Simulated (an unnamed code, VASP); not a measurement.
One calculation of WSe2, two programs

The input INCAR:

```
PREC = Accurate
ENCUT = 520
EDIFF = 1E-8
ISMEAR = -1
SIGMA = 0.08
LREAL = F
LASPH = T
NELM = 100
ALGO = Normal
ISIF = 2
LWAVE = F
LCHARG = F
GGA = PS
LEFG = T
NBANDS = 35
```

The input KPOINTS:

```
regular mesh
0
Gamma
  11 11 3
```

The input POSCAR:

```
WSe2
1.0
    3.3009287582      0.0000000000      0.0000000000
   -1.6504643790      2.8586881606      0.0000000000
    0.0000000000      0.0000000000     13.0130900175
W Se
2 4
Direct
    0.3333333333      0.6666666667      0.2500000000
    0.6666666667      0.3333333333      0.7500000000
    0.3333333333      0.6666666667      0.6210000000
    0.6666666667      0.3333333333      0.1210000000
    0.3333333333      0.6666666667      0.8790000000
    0.6666666667      0.3333333333      0.3790000000
```

Input for the unnamed code:

```yaml
crystal:
  lattice:
    - [3.3009287582, 0.0, 0.0]
    - [-1.650464379, 2.8586881606, 0.0]
    - [0.0, 0.0, 13.0130900175]
  atoms:
    - { symbol: W, position: [0.3333333333, 0.6666666667, 0.25] }
    - { symbol: W, position: [0.6666666667, 0.3333333333, 0.75] }
    - { symbol: Se, position: [0.3333333333, 0.6666666667, 0.621] }
    - { symbol: Se, position: [0.6666666667, 0.3333333333, 0.121] }
    - { symbol: Se, position: [0.3333333333, 0.6666666667, 0.879] }
    - { symbol: Se, position: [0.6666666667, 0.3333333333, 0.379] }
kpoints:
  mp_grid: { grid: [11, 11, 3] }
scf:
  occupations: { method: fermi_dirac, width: 0.08 }
hamiltonian:
  xc: pbesol
  pseudopotentials: { kind: all_electron, datasets: crystal }
output:
  forces: true
  stress: true
  eigenvalues: true
  efg: { contact_densities: true }
```

Change from the starting cell: volume scaled by 1.01, crystal datasets.

Alike in both runs: task electric field gradients; functional PBEsol; k mesh 11 × 11 × 3; occupations fermi-dirac, width 0.08 eV; no spin polarisation.

```csv
,VASP,unnamed code
version,VASP 6.6.1,unnamed code
potentials or method,"VASP PAW PBE potentials, release 64 (W_sv, Se), cutoff 520 eV","all-electron PAW with datasets made for the crystal, scalar-relativistic"
```

|  | VASP | unnamed code | unnamed code less VASP |
| --- | --- | --- | --- |
| pressure (GPa) | -2.2 | -2.6 | -0.35 |
| traceless stress, the component that is largest in VASP (GPa) | 0.64 | 0.55 | -0.095 |
| rms of the force components (eV/Å) | 0.110 | 0.134 | +0.0243 |
| size of Vzz on the site where it differs most (V/Å²) | 150.4 | 163.4 | +12.99 |

VASP's potentials were made for PBE, not for PBEsol. Atom by atom the forces differ by 0.024 eV/Å (rms over components). The unnamed code ran all-electron here, and VASP with PAW potentials.

Neither program's run includes spin-orbit coupling.

Cost of the runs:

|  | unnamed code | VASP |
| --- | --- | --- |
| wall time | 19 s | not given |
| run on | 2 threads | 1 core |
| processor | Intel Xeon Platinum 8488C (Sapphire Rapids) | Intel Xeon Platinum 8259CL (Skylake/Cascade Lake) |
| launch command | `dft run input.yaml --threads 2 --pin off --max-ram 8192MiB --backend cpu --events-out ev --progress --plain --runs-dir out` | `mpirun -np 1 vasp_std > vasp.out` |

Each time is that of a single run on a host shared with other jobs, which can slow it. A run may also have computed things that aren't shown. The unnamed code was a development build.
